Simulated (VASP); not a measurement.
# BeSnC (P4/nmm) in VASP: a series of runs

Runs on BeSnC. Level: PBE. Tasks: relaxation of cell and atoms.

Program: VASP 6.6.1. These are calculated values, not measurements. Logs are shortened: lines on timing, memory, paths and dates and some standing lists are left out, and cuts for length are marked.

### Step 1. The cell of the first run

The structure is tetragonal, space group P4/nmm (No. 129). Conventional cell: a = 3.499 Å, b = 3.499 Å, c = 6.036 Å, α = 90.00°, β = 90.00°, γ = 90.00°. Be (site symmetry 4mm) has 4 C at 2.24 Å and 5 Sn at 2.52 to 2.58 Å within 3.0 Å. Within 3.3 Å of Sn (site symmetry 4mm) lie 5 Be at 2.52 to 2.58 Å and 4 C at 2.75 Å and 4 Sn at 3.05 Å. Within 3.0 Å of C (site symmetry -4m2) lie 4 Be at 2.24 Å and 4 C at 2.47 Å and 4 Sn at 2.75 Å.

### Step 2. Relaxation of cell and atoms, PBE

INCAR

```
PREC = Accurate
ENCUT = 600
EDIFF = 1E-6
ISMEAR = 0
SIGMA = 0.1
LREAL = False
LASPH = True
NELM = 60
ALGO = Normal
ISIF = 3
LWAVE = False
LCHARG = False
GGA = PE
IBRION = 2
NSW = 90
EDIFFG = -0.04
```

KPOINTS

```
regular mesh
0
Gamma
  6 6 4
```

POSCAR

```
BeSnC
1.0
    3.4987129059      0.0000000000      0.0000000000
    0.0000000000      3.4987129059      0.0000000000
    0.0000000000      0.0000000000      6.0361847963
Be Sn C
2 2 2
Direct
    0.5000000000      0.0000000000      0.2305000000
    0.0000000000      0.5000000000      0.7695000000
    0.5000000000      0.0000000000      0.6480000000
    0.0000000000      0.5000000000      0.3520000000
    0.0000000000      0.0000000000      0.0000000000
    0.5000000000      0.5000000000      0.0000000000
```

Potentials or basis: VASP PAW PBE potentials, release 64 (Be, Sn_d, C).

Command:

```bash
cat potpaw_PBE.64/Be/POTCAR potpaw_PBE.64/Sn_d/POTCAR potpaw_PBE.64/C/POTCAR > POTCAR
mpirun -np 1 vasp_std > vasp.out
```

OUTCAR:

```text
PREC = Accurate
   ENCUT = 600
   EDIFF = 1E-6
   ISMEAR = 0
   LREAL = False
   LASPH = True
   NELM = 60
   ISIF = 3
   GGA = PE
   IBRION = 2
   NSW = 90
   EDIFFG = -0.04

 ion  position               nearest neighbor table
   1  0.500  0.000  0.230-   3 2.52   4 2.58   4 2.58   4 2.58   4 2.58
   2  0.000  0.500  0.770-   4 2.52   3 2.58   3 2.58   3 2.58   3 2.58
   3  0.500  0.000  0.648-   1 2.52   2 2.58   2 2.58   2 2.58   2 2.58   6 2.75   6 2.75   5 2.75
                             5 2.75   4 3.05   4 3.05   4 3.05   4 3.05
   4  0.000  0.500  0.352-   2 2.52   1 2.58   1 2.58   1 2.58   1 2.58   5 2.75   6 2.75   6 2.75
                             5 2.75   3 3.05   3 3.05   3 3.05   3 3.05
   5  0.000  0.000  0.000-   3 2.75   4 2.75   4 2.75   3 2.75
   6  0.500  0.500  0.000-   3 2.75   4 2.75   3 2.75   4 2.75

  LATTYP: Found a simple tetragonal cell.
 ALAT       =     3.4987129059
 C/A-ratio  =     1.7252586762

  Lattice vectors:

 A1 = (   3.4987129059,   0.0000000000,   0.0000000000)
 A2 = (   0.0000000000,   3.4987129059,   0.0000000000)
 A3 = (   0.0000000000,   0.0000000000,   6.0361847963)

Analysis of symmetry for initial positions (statically):
=====================================================================
 Subroutine PRICEL returns:
 Original cell was already a primitive cell.

 Routine SETGRP: Setting up the symmetry group for a
 simple tetragonal supercell.

 Subroutine GETGRP returns: Found 16 space group operations
 (whereof  8 operations were pure point group operations)
 out of a pool of 16 trial point group operations.

The static configuration has the point symmetry D_2d.
 The point group associated with its full space group is D_4h.

Analysis of symmetry for dynamics (positions and initial velocities):
=====================================================================
 Subroutine PRICEL returns:
 Original cell was already a primitive cell.

 Routine SETGRP: Setting up the symmetry group for a
 simple tetragonal supercell.

 Subroutine GETGRP returns: Found 16 space group operations
 (whereof  8 operations were pure point group operations)
 out of a pool of 16 trial point group operations.

The dynamic configuration has the point symmetry D_2d.
 The point group associated with its full space group is D_4h.

 Subroutine INISYM returns: Found 16 space group operations
 (whereof  8 operations are pure point group operations),
 and found     1 'primitive' translations

----------------------------------------------------------------------------------------

                                     Primitive cell

  volume of cell :      73.8889

  direct lattice vectors                    reciprocal lattice vectors
     3.498712906  0.000000000  0.000000000     0.285819393  0.000000000  0.000000000
     0.000000000  3.498712906  0.000000000     0.000000000  0.285819393  0.000000000
     0.000000000  0.000000000  6.036184796     0.000000000  0.000000000  0.165667559

  length of vectors
     3.498712906  3.498712906  6.036184796     0.285819393  0.285819393  0.165667559

  position of ions in fractional coordinates (direct lattice)
     0.500000000  0.000000000  0.230500000
     0.000000000  0.500000000  0.769500000
     0.500000000  0.000000000  0.648000000
     0.000000000  0.500000000  0.352000000
     0.000000000  0.000000000  0.000000000
     0.500000000  0.500000000  0.000000000

  ion indices of the primitive-cell ions
   primitive index   ion index
                 1           1
                 2           2
                 3           3
                 4           4
                 5           5
                 6           6

----------------------------------------------------------------------------------------

 KPOINTS: regular mesh

Automatic generation of k-mesh.
 Grid dimensions read from file:
 generate k-points for:    6    6    4

 Generating k-lattice:

  Cartesian coordinates                     Fractional coordinates (reciprocal lattice)
     0.047636566  0.000000000  0.000000000     0.166666667  0.000000000  0.000000000
     0.000000000  0.047636566  0.000000000     0.000000000  0.166666667  0.000000000
     0.000000000  0.000000000  0.041416890     0.000000000  0.000000000  0.250000000

  Length of vectors
     0.047636566  0.047636566  0.041416890

  Shift w.r.t. Gamma in fractional coordinates (k-lattice)
     0.000000000  0.000000000  0.000000000

 Subroutine IBZKPT returns following result:
 ===========================================

 Found     30 irreducible k-points:

 Following reciprocal coordinates:
            Coordinates               Weight
  0.000000  0.000000  0.000000      1.000000
  0.166667  0.000000  0.000000      4.000000
  0.333333  0.000000  0.000000      4.000000
  0.500000  0.000000  0.000000      2.000000
  0.166667  0.166667  0.000000      4.000000
  0.333333  0.166667  0.000000      8.000000
[... 16 lines left out ...]
  0.333333  0.000000  0.500000      4.000000
  0.500000  0.000000  0.500000      2.000000
 [... further k-points ...]
   k-points           NKPTS =     30   k-points in BZ     NKDIM =     30   number of bands    NBANDS=     24
   number of dos      NEDOS =    301   number of ions     NIONS =      6
   total plane-waves  NPLWV =  37632
   dimension x,y,z NGX =    28 NGY =   28 NGZ =   48
   dimension x,y,z NGXF=    56 NGYF=   56 NGZF=   96
   ions per type =               2   2   2
   NGX,Y,Z   is equivalent  to a cutoff of  13.30, 13.30, 13.22 a.u.
   NGXF,Y,Z  is equivalent  to a cutoff of  26.61, 26.61, 26.44 a.u.
 SYSTEM =  unknown system
   PREC   = accura    normal or accurate (medium, high low for compatibility)
   ISTART =      0    job   : 0-new  1-cont  2-samecut
   ICHARG =      2    charge: 1-file 2-atom 10-const
   ISPIN  =      1    spin polarized calculation?
   LNONCOLLINEAR =      F non collinear calculations
   LSORBIT =      F    spin-orbit coupling
   LASPH  =      T    aspherical Exc in radial PAW
   ENCUT  =  600.0 eV  44.10 Ry    6.64 a.u.   6.99  6.99 12.06*2*pi/ulx,y,z
   NELM   =     60;   NELMIN=  2; NELMDL= -5     # of ELM steps
   EDIFF  = 0.1E-05   stopping-criterion for ELM
   LREAL  =      F    real-space projection
   EDIFFG = -.4E-01   stopping-criterion for IOM
   NSW    =     90    number of steps for IOM
   IBRION =      2    ionic relax: 0-MD 1-quasi-New 2-CG
   NFREE  =      1    steps in history (QN), initial steepest desc. (CG)
   ISIF   =      3    stress and relaxation
   ISYM   =      2    0-nonsym 1-usesym 2-fastsym
   POTIM  = 0.5000    time-step for ionic-motion
   TEBEG  =    0.0;   TEEND  =   0.0 temperature during run
   PSTRESS=    0.0 pullay stress
   NELECT =      40.0000    total number of electrons
   NUPDOWN=      -1.0000    fix difference up-down
   EMIN   =  10.00;   EMAX   =-10.00  energy-range for DOS
   EFERMI =   0.00;   METHOD = LEGACY
   ISMEAR =     0;   SIGMA  =   0.10  broadening in eV -4-tet -1-fermi 0-gaus
   EFERMI_NEDOS =   21; number of points for ismear=-14 and -15
   IALGO  =     38    algorithm
   IMIX   =      4    mixing-type and parameters
     AMIX     =   0.40;   BMIX     =  1.00
     AMIX_MAG =   1.60;   BMIX_MAG =  1.00
  volume/ion in A,a.u.               =      12.31        83.10
  Fermi-wavevector in a.u.,A,eV,Ry     =   1.334244  2.521355 24.221171  1.780206
  Thomas-Fermi vector in A             =   2.463040
   LORBIT       =      0    0 simple, 1 ext, 2 COOP (PROOUT), +10 PAW based schemes
   GGA     = PE    functional components
   LHFCALC =     F    Hartree Fock is set to
   AEXX    =    0.0000 exact exchange contribution
   IVDW    =     0    specifies the selected vdW correction
   LEPSILON=     F    determine dielectric tensor
   LRPA    =     F    only Hartree local field effects (RPA)
 conjugate gradient relaxation of ions
 non-spin polarized calculation
 Gauss-broadening in eV      SIGMA  =   0.10
  energy-cutoff  :      600.00
  volume of cell :       73.89
 maximum number of plane-waves:      2484
 NGX is ok and might be reduce to    28

--------------------------------------- Ionic step        1  -------------------------------------------

 number of electron      40.0000006 magnetization

 Free energy of the ion-electron system (eV)
  ---------------------------------------------------
  ext. energy  EPLUGINS =         0.00000000
  ---------------------------------------------------
  free energy    TOTEN  =       -24.10223702 eV

  energy without entropy =      -24.08938959  energy(sigma->0) =      -24.09581330

------------------------ aborting loop because EDIFF is reached ----------------------------------------

  FORCE on cell =-STRESS in cart. coord.  units (eV):
  Direction    XX          YY          ZZ          XY          YZ          ZX
  --------------------------------------------------------------------------------------
  -------------------------------------------------------------------------------------
  Total        5.1213559      5.1213559      1.5421178      0.0000000      0.0000000      0.0000000
  in kB      111.0494466    111.0494466     33.4386707      0.0000000      0.0000000      0.0000000
  external PRESSURE =      85.1791879 kB  Pullay stress =       0.0000000 kB
[... 101 lines left out ...]
  FREE ENERGIE OF THE ION-ELECTRON SYSTEM (eV)
  ---------------------------------------------------
  free  energy   TOTEN  =       -25.4864643546 eV

  energy  without entropy=      -25.4696477706  energy(sigma->0) =      -25.47805606

 E-fermi :   5.3551     XC(G=0):  -9.7369

 val. band max:        5.3415668783   @ k =   0.1667   0.1667   0.0000
 cond. band min:       5.4122834584   @ k =   0.5000   0.5000   0.0000
 fundamental gap:      0.0707165801
 Fermi energy:         5.3550918202

 k-point     1 :       0.0000    0.0000    0.0000
  band No.  band energies     occupation
      1     -16.2195      2.00000
      2     -16.2184      2.00000
      3     -16.1973      2.00000
      4     -16.1973      2.00000
      5     -16.1710      2.00000
      6     -16.1590      2.00000
[... 637 lines left out ...]
     23       9.2783      0.00000
     24       9.2783      0.00000

 [... further k-points ...]

[... ionic steps 4 to 15 ...]

--------------------------------------- Ionic step       16  -------------------------------------------

 number of electron      39.9999978 magnetization

------------------------ aborting loop because EDIFF is reached ----------------------------------------
[... 75 lines left out ...]
--------------------------------------- Ionic step       18  -------------------------------------------

 number of electron      39.9999978 magnetization

 Free energy of the ion-electron system (eV)
  ---------------------------------------------------
  ext. energy  EPLUGINS =         0.00000000
  ---------------------------------------------------
  free energy    TOTEN  =       -27.47967786 eV

  energy without entropy =      -27.46882139  energy(sigma->0) =      -27.47424962

 E-fermi :   6.3032     XC(G=0): -10.1493

 val. band max:        6.2984322652   @ k =   0.5000   0.1667   0.0000
 cond. band min:       6.3608885279   @ k =   0.1667   0.0000   0.0000
 fundamental gap:      0.0624562627
 Fermi energy:         6.3032315471

 k-point     1 :       0.0000    0.0000    0.0000
  band No.  band energies     occupation
      1     -15.2950      2.00000
      2     -15.2944      2.00000
      3     -15.2643      2.00000
      4     -15.2643      2.00000
      5     -15.2258      2.00000
      6     -15.2157      2.00000
[... 637 lines left out ...]
     23      10.5879      0.00000
     24      10.5879      0.00000

 [... further k-points ...]
[... 5 lines left out ...]
  --------------------------------------------------------------------------------------
  -------------------------------------------------------------------------------------
  Total        0.1396233      0.1396233     -0.0405062      0.0000000      0.0000000     -0.0000000
  in kB        2.3700425      2.3700425     -0.6875751      0.0000000      0.0000000     -0.0000000
  external PRESSURE =       1.3508366 kB  Pullay stress =       0.0000000 kB
[... 21 lines left out ...]
  FREE ENERGIE OF THE ION-ELECTRON SYSTEM (eV)
  ---------------------------------------------------
  free  energy   TOTEN  =       -27.4796778585 eV

  energy  without entropy=      -27.4688213875  energy(sigma->0) =      -27.47424962

 reached required accuracy - stopping structural energy minimisation
```

It took 10 min on 1 thread of Oxide Virtual Turin-like, shared host; peak memory 0.2 GiB.

Results:

| Quantity | Value |
| --- | --- |
| Free energy | -27.4797 eV |
| Relaxed volume | 15.73 Å³/atom |
| Relaxed cell | a = 3.610 Å, b = 3.610 Å, c = 7.241 Å, α = 90.00°, β = 90.00°, γ = 90.00° |
| Space group after relaxing (to 0.1 Å) | P4/nmm (No. 129) |
| Energy gained by relaxing | 562.9 meV/atom |
| Ionic steps | 18 |
| Pressure after relaxing | 0.1 GPa |
| Largest force after relaxing | 0.010 eV/Å |
| Band gap on the k mesh | zero (bands 20 and 21 overlap by 1.91 eV) |

Forces in eV/Å, atoms in the order of the input:
```
Be   0.000  0.000  0.010
Be   0.000  0.000 -0.010
Sn   0.000  0.000 -0.002
Sn   0.000  0.000  0.002
C    0.000  0.000  0.000
C    0.000  0.000  0.000
```

Stress tensor (GPa, compression positive):
```
 0.24  0.00  0.00
 0.00  0.24  0.00
 0.00  0.00 -0.07
```

The path:
| step | energy change (eV) | largest force (eV/Å) | pressure (GPa) | volume (Å³) |
| --- | --- | --- | --- | --- |
| 1 | 0.0000 | 2.9861 | 8.52 | 73.89 |
| 2 | -1.0301 | 2.3653 | -2.90 | 81.09 |
| 3 | -1.3842 | 1.6176 | -11.20 | 92.92 |
| 4 | -2.0961 | 1.3961 | -7.05 | 88.79 |
| 5 | -0.8355 | 5.4202 | 22.82 | 77.11 |
| 6 | -2.3781 | 1.2422 | -4.07 | 86.36 |
| 7 | -2.4981 | 1.4339 | 5.77 | 81.65 |
| 8 | -2.5753 | 0.7435 | 1.01 | 83.66 |
| 9 | -2.5781 | 0.8289 | 1.60 | 83.36 |
| 10 | -2.7349 | 0.6318 | 0.99 | 84.22 |
| 11 | -3.1019 | 0.5438 | 0.34 | 86.62 |
| 12 | -3.3353 | 0.1685 | 3.41 | 90.66 |
| 13 | -3.2177 | 0.1359 | -5.56 | 103.75 |
| 14 | -3.3749 | 0.0817 | -0.18 | 94.84 |
| 15 | -3.3750 | 0.0826 | -0.07 | 94.69 |
| 16 | -3.3750 | 0.0832 | 0.00 | 94.61 |
| 17 | -3.3766 | 0.0483 | 0.05 | 94.51 |
| 18 | -3.3774 | 0.0099 | 0.14 | 94.39 |

Final structure:
```
CELL_PARAMETERS angstrom
3.61030 0.00000 0.00000
0.00000 3.61030 0.00000
0.00000 0.00000 7.24147
ATOMIC_POSITIONS crystal
Be 0.50000 0.00000 0.02094
Be 0.00000 0.50000 0.97906
Sn 0.50000 0.00000 0.63933
Sn 0.00000 0.50000 0.36067
C 0.00000 0.00000 0.00000
C 0.50000 0.50000 0.00000
```

Caveat: the volume moved by over 15 % at a fixed basis, so the end points are rough; spin-orbit coupling is left out, which moves the levels of the heavy elements.

### Step 3. Relaxation of cell and atoms, PBE

This run uses another cell than the first one, of 15.31 Å³/atom.

INCAR

```
PREC     = Accurate       # precision mode
ENCUT    = 600            # plane-wave cutoff, eV
EDIFF    = 1E-7           # SCF threshold, eV
ISMEAR   = 0              # smearing method
SIGMA    = 0.1            # smearing width, eV
LREAL    = F              # projectors in reciprocal space
LASPH    = T              # aspherical terms in the spheres
NELM     = 100            # most SCF steps
ALGO     = Normal         # electronic algorithm
ISIF     = 3              # what is computed and relaxed
LWAVE    = F              # write WAVECAR
LCHARG   = F              # write CHGCAR
GGA      = PE             # functional
IBRION   = 2              # ionic algorithm
NSW      = 100            # ionic steps
EDIFFG   = -0.01          # ionic threshold
```

KPOINTS

```
regular mesh
0
Gamma
  10 10 6
```

POSCAR

```
BeSnC
1.0
    3.6485912905      0.0000000000      0.0000000000
    0.0000000000      3.6485912905      0.0000000000
    0.0000000000      0.0000000000      6.8982766581
Be Sn C
2 2 2
Direct
    0.5000000000      0.0000000000      0.0296201438
    0.0000000000      0.5000000000      0.9703798562
    0.5000000000      0.0000000000      0.6408669654
    0.0000000000      0.5000000000      0.3591330346
    0.0000000000      0.0000000000      0.0000000000
    0.5000000000      0.5000000000      0.0000000000
```

Potentials or basis: VASP PAW PBE potentials, release 64 (Be, Sn_d, C).

Command:

```bash
cat potpaw_PBE.64/Be/POTCAR potpaw_PBE.64/Sn_d/POTCAR potpaw_PBE.64/C/POTCAR > POTCAR
mpirun -np 1 vasp_std > vasp.out
```

It took 53 min on 1 thread of Oxide Virtual Turin-like, shared host; peak memory 0.35 GiB.

Results (log left out):

| Quantity | Value |
| --- | --- |
| Free energy | -27.4928 eV |
| Relaxed volume | 16.01 Å³/atom |
| Relaxed cell | a = 3.612 Å, b = 3.612 Å, c = 7.361 Å, α = 90.00°, β = 90.00°, γ = 90.00° |
| Space group after relaxing (to 0.1 Å) | P4/nmm (No. 129) |
| Energy gained by relaxing | 6.8 meV/atom |
| Ionic steps | 19 |
| Pressure after relaxing | 0.0 GPa |
| Largest force after relaxing | 0.003 eV/Å |
| Band gap on the k mesh | zero (bands 20 and 21 overlap by 1.95 eV) |

Forces in eV/Å, atoms in the order of the input:
```
Be   0.000  0.000  0.000
Be   0.000  0.000  0.000
Sn   0.000  0.000 -0.003
Sn   0.000  0.000  0.003
C    0.000  0.000  0.000
C    0.000  0.000  0.000
```

Step by step:
```
step  energy change (eV)  largest force (eV/Å)  pressure (GPa)  volume (Å³)
   1              0.0000                0.1338            0.29        91.83
   2             -0.0064                0.1209            0.19        92.20
   3             -0.0227                0.0607           -0.08        93.29
   4             -0.0324                0.0696           -0.50        95.40
   5             -0.0336                0.0522           -0.42        94.89
   6             -0.0317                0.0458            0.89        93.82
   7             -0.0346                0.0402            0.05        94.50
   8             -0.0352                0.0369            0.04        94.59
   9             -0.0361                0.0440            0.02        94.81
  10             -0.0357                0.0951           -0.02        95.24
  11             -0.0363                0.0490            0.00        94.96
  12             -0.0368                0.0468            0.01        95.04
  13             -0.0380                0.0397            0.00        95.25
  14             -0.0397                0.0225           -0.01        95.68
  15             -0.0391                0.0289           -0.20        96.53
  16             -0.0403                0.0083           -0.08        95.99
  17             -0.0399                0.0095            0.38        95.62
  18             -0.0404                0.0059            0.07        95.87
  19             -0.0405                0.0034            0.05        96.04
```

Final structure:
```
CELL_PARAMETERS angstrom
3.61217 0.00000 0.00000
0.00000 3.61217 0.00000
0.00000 0.00000 7.36059
ATOMIC_POSITIONS crystal
Be 0.50000 0.00000 0.01495
Be 0.00000 0.50000 0.98505
Sn 0.50000 0.00000 0.64446
Sn 0.00000 0.50000 0.35554
C 0.00000 0.00000 0.00000
C 0.50000 0.50000 0.00000
```

Levels at points of the mesh, in eV from the Fermi level:
| k point | band 17 | band 18 | band 19 | band 20 | band 21 | band 22 | band 23 | band 24 |
| --- | --- | --- | --- | --- | --- | --- | --- | --- |
| (0.00, 0.00, 0.00) | -2.18 | -0.37 | 0.44 | 0.44 | 0.99 | 1.95 | 1.95 | 3.73 |
| (0.50, 0.00, 0.00) | -3.38 | -3.38 | -1.34 | -1.34 | 0.67 | 0.67 | 2.88 | 2.88 |
| (0.50, 0.50, 0.00) | -2.62 | -2.62 | -1.94 | -1.94 | -0.12 | -0.12 | 2.59 | 2.59 |
| (0.00, 0.00, 0.50) | -5.03 | 0.43 | 0.43 | 0.97 | 1.74 | 1.74 | 2.09 | 3.30 |
| (0.50, 0.00, 0.50) | -2.50 | -2.50 | -2.17 | -2.17 | -0.97 | -0.97 | 4.28 | 4.28 |
| (0.50, 0.50, 0.50) | -3.29 | -3.29 | -0.25 | -0.25 | 0.80 | 0.80 | 0.97 | 0.97 |

Caveat: spin-orbit coupling is left out, which moves the levels of the heavy elements.

The gap in the log of VASP goes by the Fermi energy; the results here count the filled bands.